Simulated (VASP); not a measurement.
Set up this calculation in VASP 6.6.1, as the native input.

| Property | Result |
| --- | --- |
| Task | single point |
| Functional | PBE |
| Potentials or basis | VASP PAW PBE potentials, release 64 (Gd, N) |
| Cutoff | 800 eV |
| k mesh | 7 × 6 × 6, shifted |
| Occupations | fermi-dirac, width 0.1 eV |
| Spin | no spin polarisation |
| Dipole correction | no |
| Second try | not_converged |
| Further INCAR settings | ALGO = All; EDIFF = 1e-06; NBANDS = 18 |

The structure of GdN lies in POSCAR:

```
GdN
1.0
    0.0615430000      2.3769860000      2.3608500000
    2.5370750000     -0.0398290000      2.4622210000
    2.5642640000      2.5055470000     -0.0670180000
Gd N
1 1
Direct
    0.0035240000      0.9368870000      0.0523470000
    0.4121170000      0.5475000000      0.4694100000
```

These files were run (other wordings do the same):

INCAR

```
ALGO     = All            # electronic algorithm
EDIFF    = 1E-6           # SCF threshold, eV
ENCUT    = 800            # plane-wave cutoff, eV
GGA      = PE             # functional
GGA_COMPAT= F            
ISEARCH  = 1            
ISIF     = 2              # what is computed and relaxed
ISMEAR   = -1             # smearing method
KPAR     = 4            
LASPH    = T              # aspherical terms in the spheres
LCHARG   = F              # write CHGCAR
LMAXMIX  = 6              # l up to which the mixer works
LREAL    = F              # projectors in reciprocal space
LWAVE    = F              # write WAVECAR
NBANDS   = 18             # bands
NELM     = 300            # most SCF steps
PREC     = Accurate       # precision mode
SIGMA    = 0.1            # smearing width, eV
```

KPOINTS

```
Automatic mesh
0
Gamma
  7 6 6
  0.5 0.5 0
```

Potentials or basis: VASP PAW PBE potentials, release 64 (Gd, N).

Run with:

```sh
$ cat potpaw_PBE.64/Gd/POTCAR potpaw_PBE.64/N/POTCAR > POTCAR
$ mpirun -np 4 vasp_std > vasp.out
```

Results of the run:

The pressure is 4.9 GPa and the largest force is 2.346 eV/Å. The band gap on the k mesh is zero (an odd number of electrons rules out a gap without spin polarisation).

Caveat: the k points lie up to 0.36 Å⁻¹ apart, too coarse for converged energies and pressures of a metal; spin-orbit coupling is left out, which moves the levels of the heavy elements; an odd number of electrons without spin polarisation forces a metal; a magnetic or distorted state may lie lower; the run has no spin polarisation; semilocal functionals describe open f shells poorly, which spoils levels, moments and volumes.

Run time: 110 s on 4 MPI ranks on Intel(R) Xeon(R) 6975P-C (Granite Rapids), on a shared host, peak memory 0.42 GiB a rank.
